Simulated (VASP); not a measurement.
# Pb (Im-3m) in VASP: single point with HSE06

Aim: the single point of Pb with HSE06.

Program: VASP 6.6.1. These are calculated values, not measurements. Logs are shortened: lines on timing, memory, paths and dates and some standing lists are left out, and cuts for length are marked.

### Step 1. The cell of the first run

Symmetry: Im-3m, No. 229, cubic system. The conventional cell has a = 3.986 Å, b = 3.986 Å, c = 3.986 Å, α = 90.00°, β = 90.00°, γ = 90.00°. Pb (site symmetry m-3m) has 14 Pb at 3.45 to 3.99 Å within 4.5 Å.

This isn't the form of Pb at room conditions, which is fcc.

### Step 2. Single point, HSE06 (31.67 Å³/atom)

POSCAR reads:

```
Pb
1.0
   -1.9930965313      1.9930965313      1.9930965313
    1.9930965313     -1.9930965313      1.9930965313
    1.9930965313      1.9930965313     -1.9930965313
Pb
1
Direct
    0.0000000000      0.0000000000      0.0000000000
```

INCAR.step1 reads:

```
PREC = Accurate ; ENCUT = 400
EDIFF = 1E-5 ; ISMEAR = 0
SIGMA = 0.05 ; LREAL = False
LASPH = True ; NELM = 120
ALGO = Normal ; ISIF = 2
LWAVE = True ; LCHARG = False
GGA = PE ; NBANDS = 13
GGA_COMPAT = False
```

INCAR.step2 reads:

```
PREC = Accurate ; ENCUT = 400
EDIFF = 1E-6 ; ISMEAR = 0
SIGMA = 0.05 ; LREAL = False
LASPH = True ; NELM = 120
ALGO = Normal ; ISIF = 2
LWAVE = False ; LCHARG = False
GGA = PE ; LHFCALC = True
HFSCREEN = 0.2079 ; PRECFOCK = Normal
ISTART = 1 ; NBANDS = 13
GGA_COMPAT = False
```

KPOINTS reads:

```
Automatic mesh
0
Gamma
  8 8 8
```

Potentials or basis: VASP PAW PBE potentials, release 64 (Pb_d).

Launch:

```console
cat potpaw_PBE.64/Pb_d/POTCAR > POTCAR
cp INCAR.step1 INCAR
mpirun -np 1 vasp_std > vasp.out
cp INCAR.step2 INCAR
mpirun -np 1 vasp_std > vasp.out
```

OUTCAR:

```text
PREC = Accurate
   ENCUT = 400
   EDIFF = 1E-6
   ISMEAR = 0
   LREAL = False
   LASPH = True
   NELM = 120
   ISIF = 2
   GGA = PE
   LHFCALC = True
   HFSCREEN = 0.2079
   PRECFOCK = Normal
   ISTART = 1

 ion  position               nearest neighbor table
   1  0.000  0.000  0.000-

  LATTYP: Found a body centered cubic cell.
 ALAT       =     3.9861930626

  Lattice vectors:

 A1 = (  -1.9930965313,   1.9930965313,   1.9930965313)
 A2 = (   1.9930965313,  -1.9930965313,   1.9930965313)
 A3 = (   1.9930965313,   1.9930965313,  -1.9930965313)

Analysis of symmetry for initial positions (statically):
=====================================================================
 Subroutine PRICEL returns:
 Original cell was already a primitive cell.

 Routine SETGRP: Setting up the symmetry group for a
 body centered cubic supercell.

 Subroutine GETGRP returns: Found 48 space group operations
 (whereof 48 operations were pure point group operations)
 out of a pool of 48 trial point group operations.

The static configuration has the point symmetry O_h .

Analysis of symmetry for dynamics (positions and initial velocities):
=====================================================================
 Subroutine PRICEL returns:
 Original cell was already a primitive cell.

 Routine SETGRP: Setting up the symmetry group for a
 body centered cubic supercell.

 Subroutine GETGRP returns: Found 48 space group operations
 (whereof 48 operations were pure point group operations)
 out of a pool of 48 trial point group operations.

The dynamic configuration has the point symmetry O_h .

 Subroutine INISYM returns: Found 48 space group operations
 (whereof 48 operations are pure point group operations),
 and found     1 'primitive' translations

----------------------------------------------------------------------------------------

                                     Primitive cell

  volume of cell :      31.6698

  direct lattice vectors                    reciprocal lattice vectors
    -1.993096531  1.993096531  1.993096531     0.000000000  0.250865923  0.250865923
     1.993096531 -1.993096531  1.993096531     0.250865923  0.000000000  0.250865923
     1.993096531  1.993096531 -1.993096531     0.250865923  0.250865923  0.000000000

  length of vectors
     3.452144457  3.452144457  3.452144457     0.354777990  0.354777990  0.354777990

[... 93 lines left out ...]
   ISMEAR =     0;   SIGMA  =   0.05  broadening in eV -4-tet -1-fermi 0-gaus
   EFERMI_NEDOS =   21; number of points for ismear=-14 and -15
   IALGO  =     38    algorithm
   IMIX   =      1    mixing-type and parameters
     AMIX     =   0.40;   BMIX     =  1.00
     AMIX_MAG =   1.60;   BMIX_MAG =  1.00
  volume/ion in A,a.u.               =      31.67       213.72
  Fermi-wavevector in a.u.,A,eV,Ry     =   1.247104  2.356684 21.160695  1.555267
  Thomas-Fermi vector in A             =   2.381251
   LORBIT       =      0    0 simple, 1 ext, 2 COOP (PROOUT), +10 PAW based schemes
   GGA     = PE    functional components
   LHFCALC =     T    Hartree Fock is set to
   PRECFOCK=normal    Normal, Fast or Accurate (Low or Medium for compatibility)
   ENCUT4O =  -1.0   cutoff for four orbital integrals eV
   NKREDX  =     1    reduce k-point grid by
   NKREDY  =     1    reduce k-point grid by
   NKREDZ  =     1    reduce k-point grid by
   AEXX    =    0.2500 exact exchange contribution
   HFSCREEN=    0.2079 screening length (either q_TF or 0.3 A-1)
   HFSCREENC=   0.2079 screening length for correlation (either q_TF or 0.3 A-1)
   ENCUTFOCK=  -1.0 apply spherical cutoff to Coloumb kernel
   IVDW    =     0    specifies the selected vdW correction
   LEPSILON=     F    determine dielectric tensor
   LRPA    =     F    only Hartree local field effects (RPA)
 non-spin polarized calculation
 Gauss-broadening in eV      SIGMA  =   0.05
  energy-cutoff  :      400.00
  volume of cell :       31.67
 maximum number of plane-waves:       603
 NGX is ok and might be reduce to    24

 number of electron      13.9999993 magnetization

 Free energy of the ion-electron system (eV)
  ---------------------------------------------------
  ext. energy  EPLUGINS =         0.00000000
  ---------------------------------------------------
  free energy    TOTEN  =        -4.05949816 eV

  energy without entropy =       -4.05885134  energy(sigma->0) =       -4.05917475

 E-fermi :   6.8153     XC(G=0):  -8.2861

 val. band max:        6.8078165236   @ k =   0.5000   0.5000   0.3750
 cond. band min:       6.9581588617   @ k =   0.1250   0.1250   0.1250
 fundamental gap:      0.1503423381
 Fermi energy:         6.8152546718

 k-point     1 :       0.0000    0.0000    0.0000
  band No.  band energies     occupation
      1     -12.3022      2.00000
      2     -12.3022      2.00000
      3     -12.3022      2.00000
      4     -12.0803      2.00000
      5     -12.0803      2.00000
      6      -6.0462      2.00000
      7      14.7697      0.00000
      8      14.7697      0.00000
      9      14.7697      0.00000
     10      18.5155      0.00000
     11      18.5155      0.00000
     12      18.5155      0.00000
     13      18.7808      0.00000
[... 354 lines left out ...]
  band No.  band energies     occupation
      1     -12.2604      2.00000
      2     -12.1974      2.00000
      3     -12.1776      2.00000
      4     -12.1087      2.00000
      5     -12.0192      2.00000
      6      -1.8849      2.00000
      7       5.4491      2.00000
      8       8.3845      0.00000
      9       9.1126      0.00000
     10      13.5244      0.00000
     11      17.9264      0.00000
     12      20.3082      0.00000
     13      20.3713      0.00000

 [... further k-points ...]

------------------------ aborting loop because EDIFF is reached ----------------------------------------

  FORCE on cell =-STRESS in cart. coord.  units (eV):
  Direction    XX          YY          ZZ          XY          YZ          ZX
  --------------------------------------------------------------------------------------
  -------------------------------------------------------------------------------------
  Total       -0.1992524     -0.1992524     -0.1992524     -0.0000000     -0.0000000      0.0000000
  in kB      -10.0802026    -10.0802026    -10.0802026     -0.0000000     -0.0000000      0.0000000
  external PRESSURE =     -10.0802026 kB  Pullay stress =       0.0000000 kB

 VOLUME and BASIS-vectors are now :
 -----------------------------------------------------------------------------
  energy-cutoff  :      400.00
  volume of cell :       31.67
      direct lattice vectors                 reciprocal lattice vectors
    -1.993096531  1.993096531  1.993096531     0.000000000  0.250865923  0.250865923
     1.993096531 -1.993096531  1.993096531     0.250865923  0.000000000  0.250865923
     1.993096531  1.993096531 -1.993096531     0.250865923  0.250865923  0.000000000

 POSITION                                       TOTAL-FORCE (eV/Angst)
 -----------------------------------------------------------------------------------
      0.00000      0.00000      0.00000        -0.000000      0.000000      0.000000
 -----------------------------------------------------------------------------------
    total drift:                                0.000000     -0.000000     -0.000000

  FREE ENERGIE OF THE ION-ELECTRON SYSTEM (eV)
  ---------------------------------------------------
  free  energy   TOTEN  =        -4.0594981557 eV

  energy  without entropy=       -4.0588513403  energy(sigma->0) =       -4.05917475
```

OSZICAR.step1:

```text
N       E                     dE             d eps       ncg     rms          rms(c)
DAV:   1     0.937615987252E+02    0.93762E+02   -0.62089E+03   767   0.102E+03
DAV:   2     0.109664138398E+01   -0.92665E+02   -0.89970E+02   799   0.272E+02
DAV:   3    -0.345179229360E+01   -0.45484E+01   -0.45371E+01   960   0.677E+01
DAV:   4    -0.355109981819E+01   -0.99308E-01   -0.99295E-01   925   0.108E+01
DAV:   5    -0.355570780435E+01   -0.46080E-02   -0.46077E-02  1012   0.210E+00    0.494E-01
DAV:   6    -0.354716113357E+01    0.85467E-02   -0.13043E-02   980   0.193E+00    0.249E-01
DAV:   7    -0.354523527585E+01    0.19259E-02   -0.57361E-03   962   0.121E+00    0.885E-02
DAV:   8    -0.354521826168E+01    0.17014E-04   -0.43440E-04   914   0.326E-01    0.105E-02
DAV:   9    -0.354521540274E+01    0.28589E-05   -0.10261E-05   612   0.589E-02
   1 F= -.35452154E+01 E0= -.35448878E+01  d E =-.655275E-03
```

Run time: 50 min. Hardware: 1 thread of Intel Xeon 8259CL, shared host; peak memory 0.26 GiB.

What came out:

```yaml
Free_energy: -4.0595 eV
Pressure: -1.0 GPa
Band_gap_on_the_k_mesh: zero (bands 7 and 8 overlap by 10.09 eV)
```

Caveat: the PAW data sets were made with another functional, which shifts forces and pressure a little; spin-orbit coupling is left out, which moves the levels of the heavy elements.

The gap in the log of VASP goes by the Fermi energy; the results here count the filled bands.